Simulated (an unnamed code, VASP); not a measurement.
## One calculation of HfNbF3, two programs

```
Hf Nb F
1.0
     4.39121    0.00000    0.00000
    -2.19560    3.80290    0.00000
     0.00000    0.00000    6.07824
Hf Nb F
1 1 3
Direct
  0.00000 0.00000 0.50000
  0.00000 0.00000 0.00000
  0.50000 0.00000 0.50000
  0.00000 0.50000 0.50000
  0.50000 0.50000 0.50000
```

Alike in both runs: functional PBE; k mesh 6 × 6 × 4; occupations gaussian, width 0.1 eV; collinear spin.

The unnamed code relaxed the structure, and its values are those at the end. VASP's run is a single point on that final structure, the one shown.

|  | VASP | unnamed code |
| --- | --- | --- |
| version | VASP 6.6.1 | unnamed code |
| potentials or method | VASP PAW PBE potentials, release 64 (Hf_pv, Nb_sv, F) | scalar-relativistic, plane waves, PAW |
| plane-wave cutoff (eV) | 520 | 420 |
| valence electrons in the cell | 44 | 60 |

VASP gave:

| Quantity | Value |
| --- | --- |
| gap on the k mesh at the Fermi level (eV) | none |
| pressure (GPa) | -1.1 |
| net moment per atom (μB) | 0.90 |
| size of the moment on the site where the two differ most (μB) | 2.53 |

**Question.** What did the unnamed code give for the same quantities?

**Answer.** gap on the k mesh at the Fermi level (eV): none; pressure (GPa): 0.0; net moment per atom (μB): 0.90; size of the moment on the site where the two differ most (μB): 2.69.

Site moments also hang on the region over which each program counts them. A gap of «none» marks a metal or a gap that the smearing closes. With one functional, cell and mesh, what is left measures potentials, basis and numerics. VASP's potentials hold 44 valence electrons a cell and the unnamed code's 60, so a difference there can come from the potentials and not from the codes. The unnamed code's warnings: no starting moments.

Spin-orbit coupling is off throughout.

Run times:

|  | unnamed code | VASP |
| --- | --- | --- |
| wall time | 294 s | not given |
| run on | 1 thread | 1 core |
| processor | Intel Xeon at 2.5 GHz (Skylake/Cascade Lake) | Intel Xeon 8259CL |
| launch command | `dft run input.yaml --threads 1 --pin off --max-ram 2560MiB --backend cpu --events-out ev --progress --plain --runs-dir out` | `mpirun -np 1 vasp_std > vasp.out` |

Each time is that of a single run on a host shared with other jobs, which can slow it. The unnamed code's time covers its whole relaxation, of 14 steps. The unnamed code was a development build.
